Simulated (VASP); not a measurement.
Li2Pt:

```xyz
3
Lattice="4.1860 0.0000 0.0000 -2.0930 3.6252 0.0000 0.0000 0.0000 2.6610" Properties=species:S:1:pos:R:3 pbc="T T T"
Li    0.0000    2.4168    1.3305
Li    2.0930    1.2084    1.3305
Pt    0.0000    0.0000    0.0000
```

| Item | Value |
| --- | --- |
| Program | VASP 6.6.1 |
| Task | relaxation of cell and atoms |
| Functional | LDA |
| Potentials or basis | VASP PAW LDA potentials, release 64 (Li_sv, Pt) |
| Cutoff | 600 eV |
| k mesh | 9 × 9 × 12 |
| Occupations | gaussian, width 0.15 eV |
| Spin | no spin polarisation |

At the start: pressure -4.4 GPa; volume 13.46 Å³/atom.

How do energy, volume and symmetry change on relaxing?

Over 6 steps the energy falls by 11.7 meV/atom and the volume is 12.61 Å³/atom (-6.3 %); space group P6/mmm (No. 191, to 0.1 Å) before and after.

The path:
```
step  energy change (eV)  largest force (eV/Å)  pressure (GPa)  volume (Å³)
   1              0.0000                0.0000           -4.38        40.38
   2             -0.0310                0.0000           -0.16        38.27
   3             -0.0310                0.0000           -0.15        38.26
   4             -0.0339                0.0000           -0.12        38.07
   5             -0.0349                0.0000            0.05        37.76
   6             -0.0351                0.0000            0.03        37.84
```

Final structure:
```
Li Pt
1.0
     4.07585    0.00000    0.00000
    -2.03792    3.52979    0.00000
     0.00000    0.00000    2.63025
Li Pt
2 1
Direct
  0.33333 0.66667 0.50000
  0.66667 0.33333 0.50000
  0.00000 0.00000 0.00000
```

Caveat: the cutoff is under 1.25 times the usual one of these potentials, so pressure, stress and relaxed cells hold a basis-set (Pulay) error.

The LDA cell relaxation behind this (3 atoms in its input) took 57 s on one MPI rank of Intel Xeon 6975P-C (Granite Rapids). Launch command: `mpirun -np 1 vasp_std > vasp.out`. The host was shared, so the time is rough.
